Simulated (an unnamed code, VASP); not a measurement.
**Two plane-wave programs on YbB2**

```
Yb B
1.0
     3.21962    0.00000    0.00000
    -1.60981    2.78827    0.00000
     0.00000    0.00000    3.69628
Yb B
1 2
Cartesian
  0.0000 0.0000 0.0000
  -0.0002 1.8589 1.8481
  1.6096 0.9293 1.8481
```

Alike in both runs: task single point; functional LDA; k mesh 6 × 6 × 5; no spin polarisation.

```csv
,VASP,unnamed code
version,VASP 6.6.1,unnamed code
potentials or method,"VASP PAW PBE potentials, release 64 (Yb, B)",PAW plane waves
plane-wave cutoff (eV),520,500
occupations,"fermi-dirac, width 0.1 eV",fermi-dirac
valence electrons in the cell,30,30
```

VASP gave:

| Item | Value |
| --- | --- |
| gap on the k mesh at the Fermi level (eV) | none |
| pressure (GPa) | -1.9 |
| traceless stress, the component that is largest in VASP (GPa) | 4.95 |

What did the unnamed code give for the same quantities?

gap on the k mesh at the Fermi level (eV): none; pressure (GPa): -2.6; traceless stress, the component that is largest in VASP (GPa): 4.86.

VASP's potentials were made for PBE, not for LDA. LDA's correlation is that of Perdew and Zunger in VASP and of Perdew and Wang (1992) in the unnamed code. A gap of «none» marks a metal or a gap that the smearing closes. The unnamed code's warnings: stress scf threshold loose, structure snapped to symmetry.

The k mesh is coarse, so the values compare programs but aren't converged. Spin-orbit coupling is off throughout.
